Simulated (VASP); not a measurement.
Here is a VASP 6.6.1 calculation.

The input INCAR:

```
SYSTEM = FeNi
PREC = Accurate
ENCUT = 520
EDIFF = 1E-6
ISMEAR = -1
SIGMA = 0.3
LREAL = .FALSE.
LASPH = .TRUE.
NELM = 100
ALGO = Normal
ISIF = 2
LWAVE = .FALSE.
LCHARG = .FALSE.
GGA = PS
IVDW = 13
NBANDS = 16
```

Contents of KPOINTS:

```
Automatic mesh
0
G
  8 8 5
  0 0 0
```

The input POSCAR:

```
FeNi
1.0
    1.4370160000     -1.9813120000      0.0000000000
    1.4370160000      1.9813120000      0.0000000000
    0.0000000000      0.0000000000      3.9492880000
Fe Ni
1 1
Direct
    0.0000000000      0.0000000000      0.0000000000
    0.5000000000      0.5000000000      0.5000000000
```

Potentials or basis: VASP PAW PBE potentials, release 64 (Fe, Ni).

Launch:

```console
$ cat potpaw_PBE.64/Fe/POTCAR potpaw_PBE.64/Ni/POTCAR > POTCAR
$ mpirun -np 1 vasp_std > vasp.out
```

Task: Estimate the band gap on the k mesh.

Result: Zero (bands 9 and 10 overlap by 0.86 eV).

Task: What does it give for the pressure?

Result: -17.4 GPa.

Task: What does it give for the dispersion energy per atom?

Result: -0.229 eV.

Stress tensor (GPa, compression positive):
```
-16.14   0.00   0.00
  0.00 -21.46   0.00
  0.00   0.00 -14.58
```

Caveat: the stress differs along the axes, from -21 to -15 GPa; so wide a smearing shifts energies and pressures; the PAW data sets were made with another functional, which shifts forces and pressure a little; the run has no spin polarisation. Spin polarisation is off, so any magnetic state and its effect on volume and gap are missing.

Run time: the PBEsol+D4 single point behind this (2 atoms in its input) took 13 s of wall time on one MPI rank of Intel Xeon 6975P-C (Granite Rapids). The host was shared with other jobs.
